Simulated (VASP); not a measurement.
# O2 in VASP: notebook, part 2 of 2

VASP 6.6.1.

### 3 Single point, PBE+D3(BJ), collinear spin, ferromagnetic start

INCAR

```
SYSTEM = O
PREC = Accurate
ENCUT = 520
EDIFF = 1E-6
ISMEAR = 0
SIGMA = 0.005
LREAL = .False.
LASPH = .True.
NELM = 200
ALGO = Normal
ISIF = 2
LWAVE = .False.
LCHARG = .False.
ISPIN = 2
MAGMOM = 1.1 1.1
LORBIT = 11
GGA = PE
IVDW = 12
NBANDS = 17
GGA_COMPAT = .False.
NELMDL = -8
```

KPOINTS

```
Automatic mesh
0
Gamma
  1 1 1
  0 0 0
```

POSCAR

```
O
1.0
   11.6260970939      0.0000000000      0.0000000000
    0.0000000000     12.1260970939      0.0000000000
    0.0000000000      0.0000000000     12.6260970939
O
2
Direct
    0.5542115383      0.5233080067      0.5063545629
    0.4561228317      0.4905490033      0.4936489071
```

Potentials or basis: VASP PAW PBE potentials, release 64 (O).

The run is started by

```sh
cat potpaw_PBE.64/O/POTCAR > POTCAR
mpirun -np 1 vasp_gam > vasp.out
```

OUTCAR:

```text
SYSTEM = O
   PREC = Accurate
   ENCUT = 520
   EDIFF = 1E-6
   ISMEAR = 0
   LREAL = .False.
   LASPH = .True.
   NELM = 200
   ISIF = 2
   ISPIN = 2
   LORBIT = 11
   GGA = PE
   IVDW = 12
   NELMDL = -8
 IVDW          = 12

 ion  position               nearest neighbor table
   1  0.554  0.523  0.506-   2 1.22
   2  0.456  0.491  0.494-   1 1.22

  LATTYP: Found a simple orthorhombic cell.
 ALAT       =    11.6260970939
 B/A-ratio  =     1.0430066940
 C/A-ratio  =     1.0860133880

  Lattice vectors:

 A1 = (  11.6260970939,   0.0000000000,   0.0000000000)
 A2 = (   0.0000000000,  12.1260970939,   0.0000000000)
 A3 = (   0.0000000000,   0.0000000000,  12.6260970939)

Analysis of symmetry for initial positions (statically):
=====================================================================
 Subroutine PRICEL returns:
 Original cell was already a primitive cell.

 Routine SETGRP: Setting up the symmetry group for a
 simple orthorhombic supercell.

 Subroutine GETGRP returns: Found  2 space group operations
 (whereof  1 operations were pure point group operations)
 out of a pool of  8 trial point group operations.

The static configuration has the point symmetry C_1 .
 The point group associated with its full space group is S_2 .

Analysis of symmetry for dynamics (positions and initial velocities):
=====================================================================
 Subroutine PRICEL returns:
 Original cell was already a primitive cell.

 Routine SETGRP: Setting up the symmetry group for a
 simple orthorhombic supercell.

 Subroutine GETGRP returns: Found  2 space group operations
 (whereof  1 operations were pure point group operations)
 out of a pool of  8 trial point group operations.

The dynamic configuration has the point symmetry C_1 .
 The point group associated with its full space group is S_2 .

Analysis of structural, dynamic, and magnetic symmetry:
=====================================================================
 Subroutine PRICEL returns:
 Original cell was already a primitive cell.

 Routine SETGRP: Setting up the symmetry group for a
 simple orthorhombic supercell.

 Subroutine GETGRP returns: Found  2 space group operations
 (whereof  1 operations were pure point group operations)
 out of a pool of  8 trial point group operations.

The overall configuration has the point symmetry C_1 .
 The point group associated with its full space group is S_2 .

 Subroutine INISYM returns: Found  2 space group operations
 (whereof  1 operations are pure point group operations),
 and found     1 'primitive' translations

----------------------------------------------------------------------------------------

                                     Primitive cell

  volume of cell :    1780.0168

  direct lattice vectors                    reciprocal lattice vectors
    11.626097094  0.000000000  0.000000000     0.086013388  0.000000000  0.000000000
     0.000000000 12.126097094  0.000000000     0.000000000  0.082466765  0.000000000
     0.000000000  0.000000000 12.626097094     0.000000000  0.000000000  0.079201038

  length of vectors
    11.626097094 12.126097094 12.626097094     0.086013388  0.082466765  0.079201038

  position of ions in fractional coordinates (direct lattice)
     0.554211538  0.523308007  0.506354563
     0.456122832  0.490549003  0.493648907

  ion indices of the primitive-cell ions
   primitive index   ion index
                 1           1
                 2           2

----------------------------------------------------------------------------------------

 KPOINTS: Automatic mesh

Automatic generation of k-mesh.
 Grid dimensions read from file:
 generate k-points for:    1    1    1

 Generating k-lattice:

  Cartesian coordinates                     Fractional coordinates (reciprocal lattice)
     0.086013388  0.000000000  0.000000000     1.000000000  0.000000000  0.000000000
     0.000000000  0.082466765  0.000000000     0.000000000  1.000000000  0.000000000
     0.000000000  0.000000000  0.079201038     0.000000000  0.000000000  1.000000000

  Length of vectors
     0.086013388  0.082466765  0.079201038

  Shift w.r.t. Gamma in fractional coordinates (k-lattice)
     0.000000000  0.000000000  0.000000000

 Subroutine IBZKPT returns following result:
 ===========================================

 Found      1 irreducible k-points:

 Following reciprocal coordinates:
            Coordinates               Weight
  0.000000  0.000000  0.000000      1.000000
   k-points           NKPTS =      1   k-points in BZ     NKDIM =      1   number of bands    NBANDS=     17
   number of dos      NEDOS =    301   number of ions     NIONS =      2
   total plane-waves  NPLWV = 777600
   dimension x,y,z NGX =    90 NGY =   90 NGZ =   96
   dimension x,y,z NGXF=   180 NGYF=  180 NGZF=  192
   ions per type =               2
   NGX,Y,Z   is equivalent  to a cutoff of  12.87, 12.34, 12.64 a.u.
   NGXF,Y,Z  is equivalent  to a cutoff of  25.74, 24.68, 25.28 a.u.
 SYSTEM =  O
   PREC   = accura    normal or accurate (medium, high low for compatibility)
   ISTART =      0    job   : 0-new  1-cont  2-samecut
   ICHARG =      2    charge: 1-file 2-atom 10-const
   ISPIN  =      2    spin polarized calculation?
   LNONCOLLINEAR =      F non collinear calculations
   LSORBIT =      F    spin-orbit coupling
   LASPH  =      T    aspherical Exc in radial PAW
   ENCUT  =  520.0 eV  38.22 Ry    6.18 a.u.  21.62 22.55 23.48*2*pi/ulx,y,z
   NELM   =    200;   NELMIN=  2; NELMDL= -8     # of ELM steps
   EDIFF  = 0.1E-05   stopping-criterion for ELM
   LREAL  =      F    real-space projection
   EDIFFG = 0.1E-04   stopping-criterion for IOM
   NSW    =      0    number of steps for IOM
   IBRION =     -1    ionic relax: 0-MD 1-quasi-New 2-CG
   NFREE  =      0    steps in history (QN), initial steepest desc. (CG)
   ISIF   =      2    stress and relaxation
   ISYM   =      2    0-nonsym 1-usesym 2-fastsym
   POTIM  = 0.5000    time-step for ionic-motion
   TEBEG  =    0.0;   TEEND  =   0.0 temperature during run
   PSTRESS=    0.0 pullay stress
   NELECT =      12.0000    total number of electrons
   NUPDOWN=      -1.0000    fix difference up-down
   EMIN   =  10.00;   EMAX   =-10.00  energy-range for DOS
   EFERMI =   0.00;   METHOD = LEGACY
   ISMEAR =     0;   SIGMA  =   0.01  broadening in eV -4-tet -1-fermi 0-gaus
   EFERMI_NEDOS =   21; number of points for ismear=-14 and -15
   IALGO  =     38    algorithm
   IMIX   =      4    mixing-type and parameters
     AMIX     =   0.40;   BMIX     =  1.00
     AMIX_MAG =   1.60;   BMIX_MAG =  1.00
  volume/ion in A,a.u.               =     890.01      6006.07
  Fermi-wavevector in a.u.,A,eV,Ry     =   0.309262  0.584421  1.301306  0.095643
  Thomas-Fermi vector in A             =   1.185817
   LORBIT       =     11    0 simple, 1 ext, 2 COOP (PROOUT), +10 PAW based schemes
   GGA     = PE    functional components
   LHFCALC =     F    Hartree Fock is set to
   AEXX    =    0.0000 exact exchange contribution
   IVDW    =    12    specifies the selected vdW correction
   LEPSILON=     F    determine dielectric tensor
   LRPA    =     F    only Hartree local field effects (RPA)
 spin polarized calculation
 Gauss-broadening in eV      SIGMA  =   0.01
  energy-cutoff  :      520.00
  volume of cell :     1780.02
 maximum number of plane-waves:     23975
 NGX is ok and might be reduce to    90

 number of electron      12.0000001 magnetization       1.9999738

 Free energy of the ion-electron system (eV)
  ---------------------------------------------------
  ext. energy  EPLUGINS =         0.00000000
  ---------------------------------------------------
  free energy    TOTEN  =        -9.87623738 eV

  energy without entropy =       -9.87623738  energy(sigma->0) =       -9.87623738

 E-fermi :  -6.7386     XC(G=0):  -0.3292

 val. band max:       -6.8376813400   @ k =   0.0000   0.0000   0.0000
 cond. band min:      -4.5302010276   @ k =   0.0000   0.0000   0.0000
 fundamental gap:      2.3074803125
 Fermi energy:        -6.7385707725

 spin component 1

 k-point     1 :       0.0000    0.0000    0.0000
  band No.  band energies     occupation
      1     -32.7998      1.00000
      2     -20.5032      1.00000
      3     -13.4056      1.00000
      4     -13.3983      1.00000
      5     -13.3983      1.00000
      6      -6.8377      1.00000
[... 9 lines left out ...]
     16       1.6744      0.00000
     17       1.6915      0.00000
 Fermi energy:        -6.7385707725

 spin component 2

 k-point     1 :       0.0000    0.0000    0.0000
  band No.  band energies     occupation
      1     -31.5964      1.00000
      2     -18.7081      1.00000
      3     -12.5004      1.00000
      4     -11.5353      1.00000
      5     -11.5352      1.00000
      6      -4.5302      0.00000
[... 9 lines left out ...]
     16       1.7441      0.00000
     17       1.7680      0.00000

------------------------ aborting loop because EDIFF is reached ----------------------------------------

 Edisp (eV)   -0.00731

 E8    (eV) :    -0.0021

  FORCE on cell =-STRESS in cart. coord.  units (eV):
  Direction    XX          YY          ZZ          XY          YZ          ZX
  --------------------------------------------------------------------------------------
  -------------------------------------------------------------------------------------
  Total       1.14418     0.07799    -0.04410     0.42259     0.05936     0.17092
  in kB       1.02986     0.07019    -0.03969     0.38037     0.05343     0.15385
  external pressure =        0.35 kB  Pullay stress =        0.00 kB

 VOLUME and BASIS-vectors are now :
 -----------------------------------------------------------------------------
  energy-cutoff  :      520.00
  volume of cell :     1780.02
      direct lattice vectors                 reciprocal lattice vectors
    11.626097094  0.000000000  0.000000000     0.086013388  0.000000000  0.000000000
     0.000000000 12.126097094  0.000000000     0.000000000  0.082466765  0.000000000
     0.000000000  0.000000000 12.626097094     0.000000000  0.000000000  0.079201038

 POSITION                                       TOTAL-FORCE (eV/Angst)
 -----------------------------------------------------------------------------------
      6.44332      6.34568      6.39328         1.069714      0.372371      0.150912
      5.30293      5.94844      6.23286        -1.069714     -0.372371     -0.150912
 -----------------------------------------------------------------------------------
    total drift:                               -0.000030     -0.000110      0.000003

  FREE ENERGIE OF THE ION-ELECTRON SYSTEM (eV)
  ---------------------------------------------------
  free  energy   TOTEN  =        -9.8835495821 eV

  energy  without entropy=       -9.8835495821  energy(sigma->0) =       -9.88354958

 total charge

# of ion       s       p       d       tot
------------------------------------------
    1        1.612   3.298   0.000   4.910
    2        1.612   3.298   0.000   4.910
--------------------------------------------------
tot          3.223   6.596   0.000   9.819

 magnetization (x)

# of ion       s       p       d       tot
------------------------------------------
    1        0.010   0.798   0.000   0.809
    2        0.010   0.798   0.000   0.809
--------------------------------------------------
tot          0.020   1.597   0.000   1.617
```

OSZICAR:

```text
N       E                     dE             d eps       ncg     rms          rms(c)
DAV:   1     0.136932974467E+03    0.13693E+03   -0.24624E+03    84   0.350E+02
[... 18 lines left out ...]
DAV:  20    -0.987617651674E+01   -0.63023E-04   -0.22553E-06    70   0.435E-03    0.611E-04
DAV:  21    -0.987620085394E+01   -0.24337E-04   -0.85643E-07    86   0.269E-03    0.475E-04
DAV:  22    -0.987622019039E+01   -0.19336E-04   -0.48297E-07    70   0.232E-03    0.344E-04
DAV:  23    -0.987622945712E+01   -0.92667E-05   -0.20417E-07    70   0.150E-03    0.184E-04
DAV:  24    -0.987623279561E+01   -0.33385E-05   -0.30716E-08    77   0.675E-04    0.118E-04
DAV:  25    -0.987623683475E+01   -0.40391E-05   -0.56728E-08    68   0.769E-04    0.687E-05
DAV:  26    -0.987623737872E+01   -0.54397E-06   -0.18709E-09    69   0.295E-04
   1 F= -.98835496E+01 E0= -.98835496E+01  d E =-.622834-173  mag=     2.0000
```

Run time: 5.5 min. Hardware: 1 thread of Intel Xeon 8481C, shared host; peak memory 1.7 GiB.

What came out:

```yaml
Free_energy: -9.8835 eV
Largest_force: 1.143 eV/Å
Gap_between_the_frontier_levels: 2.31 eV
Net_moment: 2.00 μB per cell
Site_moments: O +0.81 μB
Valence_electrons_inside_the_program's_atomic_spheres: O 4.91
Dispersion_energy_per_atom: -0.004 eV
```

Forces on the atoms (eV/Å):
```
O    1.070  0.372  0.151
O   -1.070 -0.372 -0.151
```

Caveat: the standard files for N, O and F lose accuracy on very short bonds.
